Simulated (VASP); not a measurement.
Wanted: the native input for a VASP 6.6.1 run.

| Item | Value |
| --- | --- |
| Task | single point |
| Functional | PBE |
| Potentials or basis | VASP PAW PBE potentials, release 64 (Ru_pv) |
| Cutoff | 520 eV |
| k mesh | 24 × 24 × 14 |
| Occupations | gaussian, width 0.15 eV |
| Spin | no spin polarisation |
| Dipole correction | no |
| Further INCAR settings | ALGO = Fast; EDIFF = 1e-06; NBANDS = 21 |

The structure of Ru lies in POSCAR:

```
Ru
1.0
    2.7200250909      0.0000000000      0.0000000000
   -1.3600125454      2.3556108276      0.0000000000
    0.0000000000      0.0000000000      4.2967694965
Ru
2
Direct
    0.3333333333      0.6666666667      0.1452701558
    0.6666666667      0.3333333333      0.7500000000
```

This cell differs from its parent crystal: atom 1 (Ru) moved by (+0.000, -0.450) A along x and z.

One way to write it, as run:

INCAR

```
ALGO     = Fast           # electronic algorithm
EDIFF    = 1E-6           # SCF threshold, eV
ENCUT    = 520            # plane-wave cutoff, eV
GGA      = PE             # functional
ISIF     = 2              # what is computed and relaxed
ISMEAR   = 0              # smearing method
LASPH    = T              # aspherical terms in the spheres
LCHARG   = F              # write CHGCAR
LREAL    = F              # projectors in reciprocal space
LWAVE    = F              # write WAVECAR
NBANDS   = 21             # bands
NELM     = 60             # most SCF steps
PREC     = Accurate       # precision mode
SIGMA    = 0.15           # smearing width, eV
```

KPOINTS

```
k-points
0
Gamma
  24 24 14
```

Potentials or basis: VASP PAW PBE potentials, release 64 (Ru_pv).

Command:

```sh
$ cat potpaw_PBE.64/Ru_pv/POTCAR > POTCAR
$ mpirun -np 1 vasp_std > vasp.out
```

It gave:

```json
{"Pressure": "38.4 GPa", "Largest force": "8.430 eV/Å", "Band gap on the k mesh": "zero (bands 14 and 15 overlap by 2.21 eV)"}
```

Caveat: the cell differs from its parent crystal (atom 1 (Ru) moved by (+0.000, -0.450) A along x and z); the stress differs along the axes, from 24 to 67 GPa; forces of over 1 eV/Å act on the atoms, so gaps and moduli don't describe the material at rest.

Wall time 2.7 min on 1 thread of AMD EPYC 9R45 96-Core Processor (Zen 5), with other jobs on the host, peak memory 0.4 GiB.
